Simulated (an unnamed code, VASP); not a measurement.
## MgO: VASP beside the unnamed code

```xyz
2
Lattice="0.0000 2.1039 2.1039 2.1039 0.0000 2.1039 2.1039 2.1039 0.0000" Properties=species:S:1:pos:R:3 pbc="T T T"
Mg    0.0000    0.0000    0.0000
O     2.1039    2.1039    2.1039
```

Alike in both runs: functional PBE; dispersion D3(BJ); k mesh 10 × 10 × 10; occupations gaussian, width 0.02 eV; no spin polarisation.

The unnamed code relaxed the structure, and its values are those at the end. VASP's run is a single point on that final structure, the one shown.

|  | VASP | unnamed code |
| --- | --- | --- |
| version | VASP 6.6.1 | unnamed code |
| potentials or method | VASP PAW PBE potentials, release 64 (Mg_sv, O) | scalar-relativistic, plane waves, PAW |
| plane-wave cutoff (eV) | 840 | 420 |
| valence electrons in the cell | 16 | 16 |

```csv
,VASP,unnamed code,unnamed code less VASP
gap on the k mesh at the Fermi level (eV),4.77,4.77,+0.003
least direct gap on the mesh (eV),4.77,4.77,+0.003
pressure (GPa),0.1,0.0,-0.11
```

Time and hardware:

|  | VASP | unnamed code |
| --- | --- | --- |
| wall time | not given | 3.7 s |
| run on | 1 core | 1 thread |
| processor | Intel Xeon Platinum 8259CL (Skylake/Cascade Lake) | Arm Neoverse V2 |
| launch command | `mpirun -np 1 vasp_std > vasp.out` | `dft run input.yaml --threads 1 --pin off --max-ram 3072MiB --backend cpu --events-out ev --progress --plain --runs-dir out` |

Each run was timed once on a shared host, so it is rough. The unnamed code's time covers its whole relaxation, of 4 steps. The unnamed code was a development build. These times show the scale of the cost.
